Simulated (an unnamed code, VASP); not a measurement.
# Cu in VASP and in the unnamed code

```
CELL_PARAMETERS angstrom
0.02259 1.80750 1.80750
1.83009 0.00000 1.83009
1.80750 1.80750 0.02259
ATOMIC_POSITIONS crystal
Cu 0.00000 0.00000 0.00000
```

Change from the starting cell: strain +0.0250 x Voigt [0, 0, 0, 0, 1, 0], atoms carried along.

Alike in both runs: task single point; functional r2SCAN; k mesh 22 × 22 × 22; occupations gaussian, width 0.15 eV; no spin polarisation.

|  | VASP | unnamed code |
| --- | --- | --- |
| version | VASP 6.6.1 | unnamed code |
| potentials or method | VASP PAW PBE potentials, release 64 (Cu) | scalar-relativistic, plane waves, PAW |
| plane-wave cutoff (eV) | 520 | 500 |
| valence electrons in the cell | 11 | 19 |

|  | VASP | unnamed code | unnamed code less VASP |
| --- | --- | --- | --- |
| gap on the k mesh at the Fermi level (eV) | none | none | - |
| pressure (GPa) | -4.1 | -4.7 | -0.59 |
| traceless stress, the component that is largest in VASP (GPa) | -2.21 | -2.22 | -0.007 |

VASP's potentials were made for PBE, not for r2SCAN. A gap of «none» marks a metal or a gap that the smearing closes. The functional is the same, so the differences come from potentials, cutoffs and numerics. VASP's potentials hold 11 valence electrons a cell and the unnamed code's 19, so a difference there can come from the potentials and not from the codes.

Run times:

|  | VASP | unnamed code |
| --- | --- | --- |
| wall time | not given | 59 s |
| run on | 1 core | 1 thread |
| processor | Intel Xeon 6975P-C (Granite Rapids) | Intel Xeon at 2.5 GHz (Skylake/Cascade Lake) |
| launch command | `mpirun -np 1 vasp_std > vasp.out` | `dft run input.yaml --threads 1 --pin off --max-ram 2560MiB --backend cpu --events-out ev --progress --plain --runs-dir out` |

Each run was timed once on a host shared with other jobs, which can slow it. A time includes anything else that the run computed. The unnamed code was a development build.
